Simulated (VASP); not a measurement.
Input of a VASP 6.6.1 run:

File INCAR:

```
SYSTEM = MgNb2O4
  PREC = Accurate
  ENCUT = 600
  EDIFF = 1E-6
  ISMEAR = 0
  SIGMA = 0.15
  LREAL = .FALSE.
  LASPH = .TRUE.
  NELM = 120
  ALGO = Normal
  ISIF = 2
  LWAVE = .FALSE.
  LCHARG = .TRUE.
  GGA = PE
  LELF = .TRUE.
  LVHAR = .TRUE.
  NBANDS = 35
  GGA_COMPAT = .FALSE.
```

File KPOINTS:

```
Automatic mesh
0
G
  3 3 3
  0 0 0
```

Contents of POSCAR:

```
MgNb2O4
1.0
    0.0000000000      3.8772382076      3.8772382076
    3.8772382076      0.0000000000      3.8772382076
    3.8772382076      3.8772382076      0.0000000000
Mg Nb O
1 2 4
Direct
    0.7500000000      0.7500000000      0.7500000000
    0.2500000000      0.2500000000      0.2500000000
    0.5000000000      0.5000000000      0.5000000000
    0.1133950815      0.1133950815      0.1133950815
    0.1133950815      0.1133950815      0.6598147554
    0.1133950815      0.6598147554      0.1133950815
    0.6598147554      0.1133950815      0.1133950815
```

Potentials or basis: VASP PAW PBE potentials, release 64 (Mg, Nb_sv, O).

Run with:

```bash
$ cat potpaw_PBE.64/Mg/POTCAR potpaw_PBE.64/Nb_sv/POTCAR potpaw_PBE.64/O/POTCAR > POTCAR
$ mpirun -np 1 vasp_std > vasp.out
```

Task: Predict the largest force.

Result: 0.024 eV/Å.

Task: What does it give for the band gap on the k mesh?

Result: Zero (bands 26 and 27 overlap by 0.02 eV).

Forces on the atoms (eV/Å):
```
Mg   0.000  0.000  0.000
Nb   0.000  0.000  0.000
Nb   0.000  0.000  0.000
O   -0.014 -0.014 -0.014
O    0.014  0.014 -0.014
O    0.014 -0.014  0.014
O   -0.014  0.014  0.014
```

Caveat: the k points lie up to 0.47 Å⁻¹ apart.

A run of the PBE single point behind this (7 atoms in its input) took 44 s on one MPI rank of Intel Xeon 8481C. The host was shared with other jobs, which can slow a run.
